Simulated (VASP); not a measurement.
Here is a VASP 6.6.1 calculation.

INCAR

```
ALGO     = Normal         # electronic algorithm
DIPOL    = 0.5 0.5 0.500
EDIFF    = 1E-6           # SCF threshold, eV
ENCUT    = 400            # plane-wave cutoff, eV
GGA      = PE             # functional
GGA_COMPAT= F            
IDIPOL   = 3            
ISIF     = 2              # what is computed and relaxed
ISMEAR   = -1             # smearing method
LASPH    = T              # aspherical terms in the spheres
LCHARG   = F              # write CHGCAR
LDIPOL   = T            
LREAL    = F              # projectors in reciprocal space
LWAVE    = F              # write WAVECAR
NBANDS   = 16             # bands
NELM     = 120            # most SCF steps
NELMDL   = -8           
PREC     = Accurate       # precision mode
SIGMA    = 0.05           # smearing width, eV
```

KPOINTS

```
k-points
0
Gamma
  9 9 1
```

File POSCAR:

```
CdTe
1.0
    4.9084575070      0.0000000000      0.0000000000
   -2.4542287535      4.2508488944      0.0000000000
    0.0000000000      0.0000000000     16.0000000000
Cd Te
1 1
Direct
    0.3333333333      0.6666666667      0.5000000000
    0.6666666667      0.3333333333      0.5000000000
```

Potentials or basis: VASP PAW PBE potentials, release 64 (Cd, Te).

Command:

```bash
$ cat potpaw_PBE.64/Cd/POTCAR potpaw_PBE.64/Te/POTCAR > POTCAR
$ mpirun -np 1 vasp_std > vasp.out
```

Problem. Estimate the band gap on the k mesh.

Solution. 0.40 eV (least direct gap 0.69 eV).

Caveat: the cell differs from its parent crystal (plane stretched by 1.03); semilocal functionals underestimate gaps, and a narrow one can read as zero; spin-orbit coupling is left out, which moves the levels of the heavy elements.

The PBE single point behind this (2 atoms in its input) took 35 s of wall time on one MPI rank of Intel Xeon 8481C. The host was shared, so the time is rough.
